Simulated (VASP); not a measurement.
A run of VASP 6.6.1 is set up as follows.

File INCAR:

```
SYSTEM = Mo
  PREC = Accurate
  ENCUT = 500
  EDIFF = 1E-6
  ISMEAR = 0
  SIGMA = 0.1
  LREAL = .FALSE.
  LASPH = .TRUE.
  NELM = 120
  ALGO = Normal
  ISIF = 2
  LWAVE = .FALSE.
  LCHARG = .FALSE.
  GGA = PE
  IVDW = 12
  NBANDS = 13
  GGA_COMPAT = .FALSE.
```

File KPOINTS:

```
Automatic mesh
0
G
  18 18 18
  0 0 0
```

File POSCAR:

```
Mo
1.0
   -1.5651315716      1.5651315716      1.5651315716
    1.5651315716     -1.5651315716      1.5651315716
    1.5651315716      1.5651315716     -1.5651315716
Mo
1
Direct
    0.0000000000      0.0000000000      0.0000000000
```

Potentials or basis: VASP PAW PBE potentials, release 64 (Mo_sv).

Launch:

```console
$ cat potpaw_PBE.64/Mo_sv/POTCAR > POTCAR
$ mpirun -np 1 vasp_std > vasp.out
```

(1) Predict the band gap on the k mesh.

(2) Estimate the dispersion energy per atom.

Answers

(1) zero (bands 7 and 8 overlap by 5.49 eV).

(2) -0.728 eV.

Cost: the PBE+D3(BJ) single point behind this took 16 s (wall time) on one MPI rank of Intel Xeon 8481C. The host was shared with other jobs, which can slow a run.
